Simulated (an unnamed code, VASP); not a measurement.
## N: VASP beside the unnamed code

The input INCAR:

```
SYSTEM = N
PREC = Accurate ; ENCUT = 1330
EDIFF = 1E-6 ; ISMEAR = 0
SIGMA = 0.1 ; LREAL = .FALSE.
LASPH = .TRUE. ; NELM = 120
ALGO = Normal ; ISIF = 2
LWAVE = .FALSE. ; LCHARG = .FALSE.
GGA = PE ; NBANDS = 30
GGA_COMPAT = .FALSE.
```

Contents of KPOINTS:

```
regular mesh
0
G
  4 4 4
  0 0 0
```

Contents of POSCAR:

```
N
1.0
    5.8151017200      0.0000000000      0.0000000000
    0.0000000000      5.8151017200      0.0000000000
    0.0000000000      0.0000000000      5.8151017200
N
8
Direct
    0.0639014400      0.0639014400      0.0639014400
    0.4360985600      0.9360985600      0.5639014400
    0.5639014400      0.4360985600      0.9360985600
    0.9360985600      0.5639014400      0.4360985600
    0.9541388600      0.9541388600      0.9541388600
    0.5458611400      0.0458611400      0.4541388600
    0.4541388600      0.5458611400      0.0458611400
    0.0458611400      0.4541388600      0.5458611400
```

Input for the unnamed code:

```yaml
crystal:
  lattice:
    - [5.81510172, 0.0, 0.0]
    - [0.0, 5.81510172, 0.0]
    - [0.0, 0.0, 5.81510172]
  atoms:
    - { symbol: "N", position: [0.06390144, 0.06390144, 0.06390144] }
    - { symbol: "N", position: [0.43609856, 0.93609856, 0.56390144] }
    - { symbol: "N", position: [0.56390144, 0.43609856, 0.93609856] }
    - { symbol: "N", position: [0.93609856, 0.56390144, 0.43609856] }
    - { symbol: "N", position: [0.95413886, 0.95413886, 0.95413886] }
    - { symbol: "N", position: [0.54586114, 0.04586114, 0.45413886] }
    - { symbol: "N", position: [0.45413886, 0.54586114, 0.04586114] }
    - { symbol: "N", position: [0.04586114, 0.45413886, 0.54586114] }
basis:
  ecutwfc: 420
kpoints:
  mp_grid: { grid: [4, 4, 4] }
hamiltonian:
  xc: pbe
scf:
  occupations: { method: gaussian, width: 0.1 }
  lower_state_search: "off"
output:
  forces: true
  stress: true
  eigenvalues: true
```

Alike in both runs: task single point; functional PBE; k mesh 4 × 4 × 4; occupations gaussian, width 0.1 eV; no spin polarisation.

|  | VASP | unnamed code |
| --- | --- | --- |
| version | VASP 6.6.1 | unnamed code |
| potentials or method | VASP PAW PBE potentials, release 64 (N_h) | scalar-relativistic, plane waves, PAW |
| plane-wave cutoff (eV) | 1330 | 420 |
| valence electrons in the cell | 40 | 40 |

The unnamed code gave:

- gap on the k mesh at the Fermi level (eV): 7.47
- least direct gap on the mesh (eV): 7.49
- pressure (GPa): -0.4
- rms of the force components (eV/Å): 0.312

Task: Estimate VASP's values.

Result: gap on the k mesh at the Fermi level (eV): 7.47; least direct gap on the mesh (eV): 7.49; pressure (GPa): -0.4; rms of the force components (eV/Å): 0.288.

Atom by atom the forces differ by 0.024 eV/Å (rms over components). With one functional, cell and mesh, what is left measures potentials, basis and numerics.
